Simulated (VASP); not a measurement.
# La36HO54 (a cell with a defect) in VASP: single point with HSE06

Aim: the single point of La36HO54 (a cell with a defect) with HSE06.

Program: VASP 6.6.1. These are calculated values, not measurements. Logs are shortened: lines on timing, memory, paths and dates and some standing lists are left out, and cuts for length are marked.

### Step 1. The cell of the first run

The cell holds a defect, 91 atoms: a = 11.822 Å, b = 11.822 Å, c = 12.376 Å, α = 90.00°, β = 90.00°, γ = 120.00°.

### Step 2. Single point, HSE06

File POSCAR:

```
La36HO54
1.0
   11.8217180600     -0.0000000900      0.0000000000
   -5.9108589500     10.2379082000      0.0000000000
    0.0000000000      0.0000000000     12.3757188400
La O H
36 54 1
Direct
    0.2220780100      0.1091821800      0.3752967300
    0.1129650200      0.2219824600      0.1234175500
    0.2220499200      0.1092498500      0.8757909300
    0.1108919900      0.2211207800      0.6227536600
    0.2184254800      0.4404150900      0.3761233300
    0.1108970000      0.5535433000      0.1241536100
    0.2227160500      0.4405698000      0.8779460000
    0.1115340500      0.5538907000      0.6260099800
    0.2183634000      0.7742965800      0.3761139800
    0.1130028200      0.8873212700      0.1233950700
    0.2226348100      0.7783567100      0.8779310700
    0.1108955400      0.8861239900      0.6227931600
    0.5552542600      0.1081752300      0.3763780600
    0.4450134000      0.2205906800      0.1244103600
    0.5543188600      0.1105064900      0.8774942800
    0.4418559600      0.2190605000      0.6228771100
    0.5551990900      0.4432957700      0.3763493700
    0.4493765500      0.5609044500      0.1276877800
    0.5542314400      0.4400526000      0.8775345800
    0.4431306100      0.5485323200      0.6267781300
    0.5361442500      0.7663956000      0.3974777600
    0.4492406100      0.8848590800      0.1275736200
    0.5535264200      0.7748516800      0.8735356900
    0.4430083800      0.8908038900      0.6268488800
    0.8894141300      0.1116018700      0.3757145800
    0.7779774500      0.2188113000      0.1236373500
    0.8898803600      0.1130350300      0.8717679100
    0.7763947900      0.2211845500      0.6232560800
    0.8875289300      0.4419129000      0.3754093700
    0.7779130800      0.5553603800      0.1236398900
    0.8899977700      0.4432133200      0.8771052000
    0.7762790600      0.5515933200      0.6232546000
    0.8895222200      0.7740566900      0.3756743700
    0.7891802800      0.8928024400      0.0991071700
    0.8898724700      0.7731273200      0.8718489800
    0.7775500700      0.8868269900      0.6239097300
    0.2228854900      0.1095931800      0.1775828200
    0.1101001400      0.2195539000      0.3222745400
    0.0009820800     -0.0011837900     -0.0004108500
    0.2189514500      0.1076394400      0.6750071600
    0.1112450700      0.2209726100      0.8211358700
   -0.0116706300     -0.0077989100      0.4940611900
    0.2240386400      0.4442782400      0.1766823900
    0.1090068100      0.5526230000      0.3211115000
    0.0006899600      0.3302691300     -0.0006825600
    0.2207081600      0.4419174500      0.6777147600
    0.1138873300      0.5550408700      0.8265502000
   -0.0014894800      0.3288344400      0.4967316100
    0.2238852000      0.7759396600      0.1765817600
    0.1101147500      0.8868757900      0.3221313300
    0.0006157700      0.6665273900     -0.0008609600
    0.2206125700      0.7750593600      0.6778602400
    0.1112976300      0.8866738000      0.8213444200
   -0.0015005900      0.6661803700      0.4965453500
    0.5551337200      0.1074359200      0.1776899200
    0.4445923800      0.2204316100      0.3239994000
    0.3322392600     -0.0013224100     -0.0018946200
    0.5552060000      0.1107373800      0.6778606900
    0.4424303800      0.2193063500      0.8214375400
    0.3312495000     -0.0025269200      0.5019067700
    0.5550366700      0.4439534400      0.1776188600
    0.4419640200      0.5540735000      0.3266246500
    0.3319452800      0.3295894600     -0.0021846700
    0.5551429400      0.4406398100      0.6779421500
    0.4441243900      0.5523100500      0.8222039900
    0.3313556800      0.3300613300      0.5018494800
    0.5734702400      0.7849511100      0.1889796300
    0.4417958400      0.8841743800      0.3264506700
    0.3486274000      0.6724122800      0.0060611700
    0.5527176900      0.7745173400      0.6728046500
    0.4441215300      0.8880781400      0.8223304400
    0.3285809800      0.6625814200      0.4973663300
    0.8888877100      0.1063346000      0.1759943800
    0.7775826400      0.2196749800      0.3215816100
    0.6676364100     -0.0044179900      0.0002872500
    0.8880534500      0.1097403300      0.6759680100
    0.7770606300      0.2214198700      0.8227528900
    0.6638083300     -0.0022728300      0.5006305300
    0.8880517900      0.4421948000      0.1751666200
    0.7774861600      0.5541353800      0.3215231100
    0.6625223600      0.3293635600     -0.0005952500
    0.8909355600      0.4436931500      0.6777400500
    0.7769432900      0.5519385500      0.8228129500
    0.6691536600      0.3326792100      0.5000078700
    0.8889218900      0.7787871900      0.1757852200
    0.7662274300      0.8811719100      0.3215350600
    0.6673092500      0.6683067700      0.0002299100
    0.8881635900      0.7746226200      0.6761845200
    0.7783571500      0.8873093500      0.8241278000
    0.6640982600      0.6623442000      0.5010428000
    0.6920251200      0.8441334000      0.2661861700
```

File INCAR.step1:

```
SYSTEM = La36HO54
  PREC = Accurate
  ENCUT = 520
  EDIFF = 1E-5
  ISMEAR = -1
  SIGMA = 0.01
  LREAL = Auto
  LASPH = .True.
  NELM = 60
  ALGO = Normal
  ISIF = 2
  LWAVE = .True.
  LCHARG = .False.
  NBANDS = 412
  GGA = PE
  NELECT = 720.0
  NCORE = 2
```

File INCAR.step2:

```
SYSTEM = La36HO54
  PREC = Accurate
  ENCUT = 520
  EDIFF = 1E-6
  ISMEAR = -1
  SIGMA = 0.01
  LREAL = Auto
  LASPH = .True.
  NELM = 60
  ALGO = Normal
  ISIF = 2
  LWAVE = .False.
  LCHARG = .False.
  GGA = PE
  LHFCALC = .True.
  HFSCREEN = 0.2079
  PRECFOCK = Fast
  NBANDS = 412
  ISTART = 1
  NELECT = 720.0
```

File KPOINTS:

```
regular mesh
0
Gamma
  1 1 1
  0 0 0
```

Potentials or basis: VASP PAW PBE potentials, release 64 (La, O, H).

Launch:

```bash
cat potpaw_PBE.64/La/POTCAR potpaw_PBE.64/O/POTCAR potpaw_PBE.64/H/POTCAR > POTCAR
cp INCAR.step1 INCAR
mpirun -np 8 vasp_gam > vasp.out
cp INCAR.step2 INCAR
mpirun -np 8 vasp_gam > vasp.out
```

OUTCAR:

```text
SYSTEM = La36HO54
   PREC = Accurate
   ENCUT = 520
   EDIFF = 1E-6
   ISMEAR = -1
   LREAL = Auto
   LASPH = .True.
   NELM = 60
   ISIF = 2
   GGA = PE
   LHFCALC = .True.
   HFSCREEN = 0.2079
   PRECFOCK = Fast
   ISTART = 1
   NELECT = 720.0

 ion  position               nearest neighbor table
   1  0.222  0.109  0.375-  56 2.36  38 2.37  50 2.37  37 2.45  66 2.75  60 2.75  42 2.81
   2  0.113  0.222  0.123-  43 2.37  37 2.37  73 2.38  38 2.46  63 2.73  45 2.73  39 2.75
   3  0.222  0.109  0.876-  59 2.35  53 2.38  41 2.38  40 2.49  63 2.71  57 2.72  39 2.73
   4  0.111  0.221  0.623-  40 2.36  46 2.36  76 2.37  41 2.46  66 2.71  48 2.74
   5  0.218  0.440  0.376-  38 2.36  44 2.37  62 2.37  43 2.47  48 2.70  72 2.72  66 2.77
   6  0.111  0.554  0.124-  79 2.37  49 2.37  43 2.37  44 2.44  45 2.76  51 2.76
   7  0.223  0.441  0.878-  41 2.36  65 2.37  47 2.37  46 2.48  63 2.70  45 2.72
   8  0.112  0.554  0.626-  82 2.35  46 2.35  52 2.35  47 2.48  72 2.73  48 2.81  54 2.81
   9  0.218  0.774  0.376-  50 2.36  68 2.37  44 2.37  49 2.47  54 2.70  72 2.72  60 2.76
  10  0.113  0.887  0.123-  49 2.37  37 2.37  85 2.38  50 2.46  57 2.73  51 2.73  39 2.75
  11  0.223  0.778  0.878-  53 2.36  71 2.37  47 2.37  52 2.48  57 2.70  51 2.72
  12  0.111  0.886  0.623-  40 2.36  52 2.36  88 2.37  53 2.46  60 2.71  54 2.74
  13  0.555  0.108  0.376-  56 2.37  74 2.38  68 2.38  55 2.46  78 2.72  84 2.76  60 2.77
  14  0.445  0.221  0.124-  37 2.37  55 2.38  61 2.38  56 2.47  81 2.71  57 2.76  63 2.76
  15  0.554  0.111  0.877-  59 2.36  71 2.38  77 2.38  58 2.47  81 2.70  57 2.72  75 2.79
  16  0.442  0.219  0.623-  64 2.37  58 2.37  40 2.37  59 2.46  66 2.72  60 2.72  84 2.78
  17  0.555  0.443  0.376-  56 2.37  62 2.37  80 2.37  61 2.46  90 2.72  84 2.76  66 2.77
  18  0.449  0.561  0.128-  61 2.36  43 2.39  67 2.42  62 2.46  69 2.64  87 2.73
  19  0.554  0.440  0.878-  59 2.36  65 2.38  83 2.38  64 2.47  81 2.70  63 2.72  87 2.79
  20  0.443  0.549  0.627-  64 2.34  46 2.36  70 2.38  65 2.42  66 2.72  90 2.75  21 3.61
  21  0.536  0.766  0.397-  91 2.28  68 2.35  62 2.35  72 2.46  86 2.54  67 2.61  78 2.69  90 2.70
                            24 3.61  20 3.61
  22  0.449  0.885  0.128-  55 2.36  49 2.39  67 2.42  68 2.46  69 2.65  75 2.74
  23  0.554  0.775  0.874-  65 2.37  71 2.37  89 2.38  70 2.48  69 2.66  87 2.75  75 2.75
  24  0.443  0.891  0.627-  58 2.34  52 2.36  70 2.38  71 2.42  60 2.72  78 2.75  21 3.61
  25  0.889  0.112  0.376-  74 2.35  38 2.35  86 2.45  73 2.47  42 2.67  48 2.68  78 2.78
  26  0.778  0.219  0.124-  79 2.37  73 2.38  55 2.38  74 2.45  75 2.75  45 2.75  81 2.78
  27  0.890  0.113  0.872-  77 2.34  41 2.35  89 2.39  76 2.42  45 2.73  75 2.78  39 2.80  34 3.61
[... 29 lines left out ...]
  54  0.998  0.666  0.497-  33 2.68   9 2.70  12 2.74  29 2.74  32 2.76   8 2.81
  55  0.555  0.107  0.178-  22 2.36  26 2.38  14 2.38  13 2.46
  56  0.445  0.220  0.324-   1 2.36  17 2.37  13 2.37  14 2.47
  57  0.332  0.999  0.998-  11 2.70  15 2.72   3 2.72  10 2.73  14 2.76
  58  0.555  0.111  0.678-  24 2.34  28 2.36  16 2.37  15 2.47
  59  0.442  0.219  0.821-   3 2.35  15 2.36  19 2.36  16 2.46
  60  0.331  0.997  0.502-  12 2.71  16 2.72  24 2.72   1 2.75   9 2.76  13 2.77
  61  0.555  0.444  0.178-  18 2.36  30 2.38  14 2.38  17 2.46
  62  0.442  0.554  0.327-  21 2.35   5 2.37  17 2.37  18 2.46
  63  0.332  0.330  0.998-   7 2.70   3 2.71  19 2.72   2 2.73  14 2.76
  64  0.555  0.441  0.678-  20 2.34  32 2.36  16 2.37  19 2.47
  65  0.444  0.552  0.822-  23 2.37   7 2.37  19 2.38  20 2.42
  66  0.331  0.330  0.502-   4 2.71  16 2.72  20 2.72   1 2.75   5 2.77  17 2.77
  67  0.573  0.785  0.189-  18 2.42  22 2.42  34 2.47  21 2.61
  68  0.442  0.884  0.326-  21 2.35   9 2.37  13 2.38  22 2.46
  69  0.349  0.672  0.006-  18 2.64  22 2.65  23 2.66
  70  0.553  0.775  0.673-  36 2.38  24 2.38  20 2.38  23 2.48
  71  0.444  0.888  0.822-  23 2.37  11 2.37  15 2.38  24 2.42
  72  0.329  0.663  0.497-  21 2.46   9 2.72   5 2.72   8 2.73
  73  0.889  0.106  0.176-  26 2.38   2 2.38  34 2.39  25 2.47
  74  0.778  0.220  0.322-  25 2.35  29 2.37  13 2.38  26 2.45
  75  0.668  0.996  0.000-  34 2.60  22 2.74  26 2.75  23 2.75  27 2.78  15 2.79
  76  0.888  0.110  0.676-  36 2.37   4 2.37  28 2.38  27 2.42
[... 310 lines left out ...]
   IBRION =     -1    ionic relax: 0-MD 1-quasi-New 2-CG
   NFREE  =      0    steps in history (QN), initial steepest desc. (CG)
   ISIF   =      2    stress and relaxation
   ISYM   =      3    0-nonsym 1-usesym 2-fastsym
   POTIM  = 0.5000    time-step for ionic-motion
   TEBEG  =    0.0;   TEEND  =   0.0 temperature during run
   PSTRESS=    0.0 pullay stress
   NELECT =     720.0000    total number of electrons
   NUPDOWN=      -1.0000    fix difference up-down
   EMIN   =  10.00;   EMAX   =-10.00  energy-range for DOS
   EFERMI =   0.00;   METHOD = LEGACY
   ISMEAR =    -1;   SIGMA  =   0.01  broadening in eV -4-tet -1-fermi 0-gaus
   EFERMI_NEDOS =   21; number of points for ismear=-14 and -15
   IALGO  =     38    algorithm
   IMIX   =      1    mixing-type and parameters
     AMIX     =   0.40;   BMIX     =  1.00
     AMIX_MAG =   1.60;   BMIX_MAG =  1.00
  volume/ion in A,a.u.               =      16.46       111.08
  Fermi-wavevector in a.u.,A,eV,Ry     =   1.282424  2.423430 22.376289  1.644611
  Thomas-Fermi vector in A             =   2.414736
   LORBIT       =      0    0 simple, 1 ext, 2 COOP (PROOUT), +10 PAW based schemes
   GGA     = PE    functional components
   LHFCALC =     T    Hartree Fock is set to
   PRECFOCK=fast      Normal, Fast or Accurate (Low or Medium for compatibility)
   ENCUT4O =  -1.0   cutoff for four orbital integrals eV
   NKREDX  =     1    reduce k-point grid by
   NKREDY  =     1    reduce k-point grid by
   NKREDZ  =     1    reduce k-point grid by
   AEXX    =    0.2500 exact exchange contribution
   HFSCREEN=    0.2079 screening length (either q_TF or 0.3 A-1)
   HFSCREENC=   0.2079 screening length for correlation (either q_TF or 0.3 A-1)
   ENCUTFOCK=  -1.0 apply spherical cutoff to Coloumb kernel
   IVDW    =     0    specifies the selected vdW correction
   LEPSILON=     F    determine dielectric tensor
   LRPA    =     F    only Hartree local field effects (RPA)
 non-spin polarized calculation
  energy-cutoff  :      520.00
  volume of cell :     1497.83
 maximum number of plane-waves:     20145
 NGX is ok and might be reduce to    90

 number of electron     720.0000014 magnetization

 Free energy of the ion-electron system (eV)
  ---------------------------------------------------
  ext. energy  EPLUGINS =         0.00000000
  ---------------------------------------------------
  free energy    TOTEN  =      -890.29244234 eV

  energy without entropy =     -890.29244234  energy(sigma->0) =     -890.29244234

 E-fermi :   5.0890     XC(G=0):  -8.5560

 val. band max:        4.8482388508   @ k =   0.0000   0.0000   0.0000
 cond. band min:      10.1578339937   @ k =   0.0000   0.0000   0.0000
 fundamental gap:      5.3095951429
 Fermi energy:         5.0889657577

 k-point     1 :       0.0000    0.0000    0.0000
  band No.  band energies     occupation
      1     -26.9324      2.00000
      2     -26.8622      2.00000
      3     -26.8214      2.00000
      4     -26.8033      2.00000
      5     -26.7843      2.00000
      6     -26.7747      2.00000
[... 364 lines left out ...]
    371      10.9080      0.00000
    372      10.9246      0.00000
 [bands above 372 left out]

------------------------ aborting loop because EDIFF is reached ----------------------------------------

  FORCE on cell =-STRESS in cart. coord.  units (eV):
  Direction    XX          YY          ZZ          XY          YZ          ZX
  --------------------------------------------------------------------------------------
  -------------------------------------------------------------------------------------
  Total      -36.2626348    -35.2320102    -27.1807316     -1.0363084     -1.8160228     -3.1839426
  in kB      -38.7889191    -37.6864947    -29.0743132     -1.1085042     -1.9425384     -3.4057562
  external PRESSURE =     -35.1832423 kB  Pullay stress =       0.0000000 kB

 VOLUME and BASIS-vectors are now :
 -----------------------------------------------------------------------------
  energy-cutoff  :      520.00
  volume of cell :     1497.83
      direct lattice vectors                 reciprocal lattice vectors
    11.821718060 -0.000000090  0.000000000     0.084590074  0.048838101  0.000000000
    -5.910858950 10.237908200  0.000000000     0.000000001  0.097676203  0.000000000
     0.000000000  0.000000000 12.375718840     0.000000000  0.000000000  0.080803387

 POSITION                                       TOTAL-FORCE (eV/Angst)
 -----------------------------------------------------------------------------------
      1.97998      1.11780      4.64457         0.009748      0.006510     -0.173359
      0.02333      2.27264      1.52738         0.015843      0.002403      0.154228
      1.97925      1.11849     10.83854         0.007886      0.005421     -0.151386
      0.00392      2.26381      7.70702         0.002166      0.009600      0.167873
     -0.02107      4.50893      4.65480        -0.000019     -0.005168     -0.160011
     -1.96092      5.66713      1.53649        -0.007990     -0.002308      0.173025
[... 83 lines left out ...]
      3.93576      6.78102      6.20076        -0.018859      0.004853     -0.008154
      3.19137      8.64216      3.29425         0.240778      0.136669      0.268778
 -----------------------------------------------------------------------------------
    total drift:                                0.021541     -0.017220     -0.000367

  FREE ENERGIE OF THE ION-ELECTRON SYSTEM (eV)
  ---------------------------------------------------
  free  energy   TOTEN  =      -890.2924423423 eV

  energy  without entropy=     -890.2924423423  energy(sigma->0) =     -890.29244234
```

It took 44 min on 8 MPI ranks of Intel Xeon Platinum 8259CL at 2.50GHz (Skylake/Cascade Lake), shared host; peak memory 1.1 GiB.

What came out:

* Free energy: -890.2924 eV
* Largest force: 0.437 eV/Å

Forces on the atoms (eV/Å):
```
La   0.010  0.007 -0.173
La   0.016  0.002  0.154
La   0.008  0.005 -0.151
La   0.002  0.010  0.168
La   0.000 -0.005 -0.160
La  -0.008 -0.002  0.173
La   0.004 -0.021 -0.167
La   0.006  0.004  0.164
La  -0.006  0.001 -0.162
La   0.010  0.011  0.152
La  -0.014  0.016 -0.162
La   0.011 -0.002  0.171
La   0.000  0.007 -0.161
La  -0.004 -0.002  0.146
La  -0.016  0.009 -0.162
La   0.000 -0.001  0.170
La   0.005 -0.001 -0.160
La   0.007 -0.022  0.150
La   0.000 -0.018 -0.164
La   0.007 -0.016  0.171
La  -0.050 -0.031 -0.134
La  -0.016  0.018  0.151
La  -0.013 -0.005 -0.142
La  -0.008  0.015  0.171
La   0.002  0.049 -0.137
La  -0.013  0.002  0.164
La   0.001  0.016 -0.171
La  -0.007 -0.002  0.160
La  -0.005 -0.003 -0.160
La  -0.005 -0.009  0.163
La  -0.002 -0.002 -0.164
La  -0.003 -0.005  0.161
La   0.039 -0.021 -0.137
La   0.029  0.013  0.087
La   0.016 -0.006 -0.170
La   0.009  0.007  0.146
O   -0.003 -0.003 -0.014
O   -0.006  0.003  0.026
O   -0.038 -0.024  0.014
O   -0.001  0.001 -0.033
O   -0.013  0.004  0.022
O   -0.012 -0.010  0.002
O   -0.006  0.000 -0.027
O    0.000  0.000  0.020
O    0.000 -0.003  0.002
O    0.000 -0.005 -0.027
O   -0.007  0.001  0.031
O    0.006 -0.007 -0.001
O    0.001 -0.006 -0.022
O    0.003 -0.008  0.024
O   -0.002  0.002 -0.003
O   -0.001 -0.001 -0.031
O   -0.004 -0.015  0.021
O   -0.004  0.009 -0.002
O    0.008 -0.005 -0.022
O   -0.006 -0.007  0.029
O   -0.007 -0.003  0.001
O   -0.001 -0.014 -0.025
O   -0.002  0.000  0.023
O   -0.001 -0.002  0.001
O    0.000  0.008 -0.017
O   -0.012  0.020  0.036
O   -0.005  0.000  0.007
O   -0.012  0.008 -0.032
O   -0.002  0.005  0.014
O   -0.003  0.001  0.001
O    0.043  0.026  0.022
O    0.009 -0.016  0.034
O    0.015  0.008  0.000
O    0.003  0.005 -0.032
O    0.004 -0.004  0.006
O    0.045  0.026 -0.015
O    0.003 -0.012 -0.025
O    0.007  0.000  0.020
O    0.021 -0.010  0.003
O    0.001 -0.002 -0.013
O    0.015 -0.002  0.026
O   -0.005 -0.020 -0.005
O    0.009  0.003 -0.031
O    0.006  0.006  0.018
O   -0.003 -0.004  0.002
O    0.010  0.004 -0.026
O    0.009  0.012  0.028
O    0.009  0.007  0.002
O   -0.010  0.008 -0.032
O   -0.293 -0.167 -0.277
O    0.004  0.026  0.007
O   -0.001  0.001 -0.012
O   -0.002 -0.002  0.040
O   -0.019  0.005 -0.008
H    0.241  0.137  0.269
```

Levels at points of the mesh, in eV from the Fermi level:
```tsv
k point	band 357	band 358	band 359	band 360	band 361	band 362	band 363	band 364
(0.00, 0.00, 0.00)	-0.29	-0.26	-0.25	-0.24	5.07	5.09	5.25	5.31
```

Caveat: the k points lie up to 0.61 Å⁻¹ apart; the cell carries a net charge on a neutralising background, which shifts energy and pressure; the cell is charged against a uniform background, so pressure and absolute levels hang on convention; the PAW data sets were made with another functional, which shifts forces and pressure a little; spin-orbit coupling is left out, which moves the levels of the heavy elements.
